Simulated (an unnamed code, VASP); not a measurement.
**Two plane-wave programs on NbTe8Mo3**

The input INCAR:

```
PREC = Accurate
ENCUT = 520
EDIFF = 1E-6
ISMEAR = 0
SIGMA = 0.1
LREAL = False
LASPH = True
NELM = 60
ALGO = Normal
ISIF = 2
LWAVE = False
LCHARG = True
GGA = PE
LELF = True
LVHAR = True
NBANDS = 64
```

Contents of KPOINTS:

```
Automatic mesh
0
Gamma
  6 6 1
```

File POSCAR:

```
NbTe8Mo3
1.0
    3.7346338900      0.0000000000      0.0000000000
   -1.8673169400      3.2342878200      0.0000000000
    0.0000000000      0.0000000000     28.7019658700
Nb Te Mo
1 8 3
Direct
    0.0000000000      0.0000000000      0.0000000000
    0.6666666700      0.3333333300      0.1864080600
    0.6666666700      0.3333333300      0.4364080600
    0.6666666700      0.3333333300      0.6864080600
    0.6666666700      0.3333333300      0.9364080600
    0.3333333300      0.6666666700      0.0635919400
    0.3333333300      0.6666666700      0.3135919400
    0.3333333300      0.6666666700      0.5635919400
    0.3333333300      0.6666666700      0.8135919400
    0.0000000000      0.0000000000      0.2500000000
    0.0000000000      0.0000000000      0.5000000000
    0.0000000000      0.0000000000      0.7500000000
```

Input for the unnamed code:

```yaml
crystal:
  lattice:
    - [3.73463389, 0.0, 0.0]
    - [-1.86731694, 3.23428782, 0.0]
    - [0.0, 0.0, 28.70196587]
  atoms:
    - { symbol: Nb, position: [0.0, 0.0, 0.0] }
    - { symbol: Te, position: [0.66666667, 0.33333333, 0.18640806] }
    - { symbol: Te, position: [0.66666667, 0.33333333, 0.43640806] }
    - { symbol: Te, position: [0.66666667, 0.33333333, 0.68640806] }
    - { symbol: Te, position: [0.66666667, 0.33333333, 0.93640806] }
    - { symbol: Te, position: [0.33333333, 0.66666667, 0.06359194] }
    - { symbol: Te, position: [0.33333333, 0.66666667, 0.31359194] }
    - { symbol: Te, position: [0.33333333, 0.66666667, 0.56359194] }
    - { symbol: Te, position: [0.33333333, 0.66666667, 0.81359194] }
    - { symbol: Mo, position: [0.0, 0.0, 0.25] }
    - { symbol: Mo, position: [0.0, 0.0, 0.5] }
    - { symbol: Mo, position: [0.0, 0.0, 0.75] }
basis:
  ecutwfc: 420
kpoints:
  mp_grid: { grid: [6, 6, 1] }
hamiltonian:
  xc: pbe
scf:
  occupations: { method: gaussian, width: 0.1 }
  lower_state_search: "off"
output:
  forces: true
  stress: true
  eigenvalues: true
```

Alike in both runs: task single point; functional PBE; k mesh 6 × 6 × 1; occupations gaussian, width 0.1 eV; no spin polarisation.

```csv
,VASP,unnamed code
version,VASP 6.6.1,unnamed code
potentials or method,"VASP PAW PBE potentials, release 64 (Nb_sv, Te, Mo_sv)","scalar-relativistic, plane waves, PAW"
plane-wave cutoff (eV),520,420
valence electrons in the cell,103,183
```

|  | VASP | unnamed code | unnamed code less VASP |
| --- | --- | --- | --- |
| gap on the k mesh at the Fermi level (eV) | none | none | - |
| pressure (GPa) | -4.9 | -4.9 | +0.01 |
| traceless stress, the component that is largest in VASP (GPa) | 1.45 | 1.42 | -0.030 |
| rms of the force components (eV/Å) | 0.278 | 0.282 | +0.0038 |

Atom by atom the forces differ by 0.004 eV/Å (rms over components). A gap of «none» marks a metal or a gap that the smearing closes. The functional is the same, so the differences come from potentials, cutoffs and numerics. VASP's potentials hold 103 valence electrons a cell and the unnamed code's 183, so a difference there can come from the potentials and not from the codes.

Spin-orbit coupling is off throughout.

Time and hardware:

- unnamed code: 6 s of wall time on 4 threads of an Intel Xeon at 2.7 GHz, started by `dft run input.yaml --threads 4 --pin off --max-ram 8192MiB --backend cpu --events-out ev --progress --plain --runs-dir out`.

Each time is that of a single run on a host shared with other jobs, which can slow it. A time includes anything else that the run computed. The unnamed code was a development build. These times show the scale of the cost.
